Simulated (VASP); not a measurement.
Here is a VASP 6.6.1 calculation.

The input INCAR:

```
SYSTEM = MoS2
PREC = Accurate
ENCUT = 450
EDIFF = 1E-7
ISMEAR = 0
SIGMA = 0.01
LREAL = .False.
LASPH = .True.
NELM = 120
ALGO = Normal
ISIF = 2
LWAVE = .False.
LCHARG = .False.
GGA = PE
IBRION = 2
NSW = 80
EDIFFG = -5E-4
GGA_COMPAT = .False.
NELMIN = 4
NELMDL = -8
```

Contents of KPOINTS:

```
Automatic mesh
0
Gamma
  12 12 1
  0 0 0
```

The input POSCAR:

```
MoS2
1.0
    3.1846861586      0.0000000000      0.0000000000
   -1.5923430793      2.7580191164      0.0000000000
    0.0000000000      0.0000000000     18.1200000000
S Mo
2 1
Direct
    0.3333333333      0.6666666667      0.4137583191
    0.3333333333      0.6666666667      0.5862416809
    0.6666666667      0.3333333333      0.5000000000
```

Potentials or basis: VASP PAW PBE potentials, release 64 (S, Mo_sv).

Command:

```console
$ cat potpaw_PBE.64/S/POTCAR potpaw_PBE.64/Mo_sv/POTCAR > POTCAR
$ mpirun -np 1 vasp_std > vasp.out
```

Task: Predict the energy gained by relaxing.

Result: 0.0 meV/atom.

Task: What does it give for the band gap on the k mesh?

Result: 1.66 eV (least direct gap 1.68 eV).

Final structure:
```xyz
3
Lattice="3.1847 0.0000 0.0000 -1.5923 2.7580 0.0000 0.0000 0.0000 18.1200" Properties=species:S:1:pos:R:3 pbc="T T T"
S     0.0000    1.8387    7.4979
S     0.0000    1.8387   10.6221
Mo    1.5923    0.9193    9.0600
```

Time and hardware: the PBE relaxation behind this (3 atoms in its input) needed 80 s (wall time) on one MPI rank of virtual AMD Turin. The host was shared, so the time is rough.
